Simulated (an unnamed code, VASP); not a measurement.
**Two plane-wave programs on BN**

File POSCAR:

```
BN
1.0
   -0.0321258931      1.7726995604      1.7726995604
    1.7726995604     -0.0321258931      1.7726995604
    1.7726995604      1.7726995604     -0.0321258931
B N
1 1
Direct
   -0.0003030590     -0.0003030590     -0.0003030590
    0.2503030590      0.2503030590      0.2503030590
```

Contents of INCAR.step1:

```
PREC     = Accurate       # precision mode
ENCUT    = 1460           # plane-wave cutoff, eV
ISMEAR   = 0              # smearing method
SIGMA    = 0.01           # smearing width, eV
LREAL    = False          # projectors in reciprocal space
LASPH    = True           # aspherical terms in the spheres
NELM     = 120            # most SCF steps
NBANDS   = 11             # bands
GGA      = PE             # functional
ALGO     = Normal         # electronic algorithm
EDIFF    = 1E-5           # SCF threshold, eV
LWAVE    = True           # write WAVECAR
LCHARG   = False          # write CHGCAR
GGA_COMPAT= False
```

INCAR.step2

```
PREC     = Accurate       # precision mode
ENCUT    = 1460           # plane-wave cutoff, eV
EDIFF    = 1E-6           # SCF threshold, eV
ISMEAR   = 0              # smearing method
SIGMA    = 0.01           # smearing width, eV
LREAL    = False          # projectors in reciprocal space
LASPH    = True           # aspherical terms in the spheres
NELM     = 120            # most SCF steps
ALGO     = Normal         # electronic algorithm
ISIF     = 2              # what is computed and relaxed
LWAVE    = False          # write WAVECAR
LCHARG   = False          # write CHGCAR
METAGGA  = R2SCAN         # meta-GGA
LMIXTAU  = True         
NBANDS   = 11             # bands
ISTART   = 1            
GGA_COMPAT= False
```

KPOINTS

```
regular mesh
0
Gamma
  12 12 12
```

Input for the unnamed code:

```yaml
crystal:
  lattice:
    - [-0.0321258931, 1.7726995604, 1.7726995604]
    - [1.7726995604, -0.0321258931, 1.7726995604]
    - [1.7726995604, 1.7726995604, -0.0321258931]
  atoms:
    - { symbol: B, position: [-0.000303059, -0.000303059, -0.000303059] }
    - { symbol: "N", position: [0.250303059, 0.250303059, 0.250303059] }
kpoints:
  mp_grid: { grid: [12, 12, 12] }
  band_path:
    path:
      - [0.0, 0.0, 0.0]
      - [-0.5, -0.5, 0.0]
      - [-0.375, -0.375, 0.25]
      - [-0.375, 0.0, 0.375]
      - [0.0, 0.0, 0.5]
      - [-0.5, -0.25, 0.25]
    npoints: 1
hamiltonian:
  xc: r2scan
scf:
  occupations: { method: fixed }
  n_extra_bands: 4
output:
  forces: true
  stress: true
  eigenvalues: true
```

Change from the starting cell: shear_111 strain -2.7%.

Alike in both runs: task single point; functional r2SCAN; k mesh 12 × 12 × 12; no spin polarisation.

|  | VASP | unnamed code |
| --- | --- | --- |
| version | VASP 6.6.1 | unnamed code |
| potentials or method | VASP PAW PBE potentials, release 64 (B_h, N_h) | plane waves, PAW |
| plane-wave cutoff (eV) | 1460 | 500 |
| occupations | gaussian, width 0.01 eV | fixed |
| valence electrons in the cell | 8 | 8 |

The unnamed code gave:

```
gap on the k mesh at the Fermi level (eV)                     : 4.91
pressure (GPa)                                                : 11.5
traceless stress, the component that is largest in VASP (GPa) : 9.04
```

Task: Estimate VASP's values.

Result: gap on the k mesh at the Fermi level (eV): 4.91; pressure (GPa): 11.0; traceless stress, the component that is largest in VASP (GPa): 9.06.

VASP's potentials were made for PBE, not for r2SCAN.
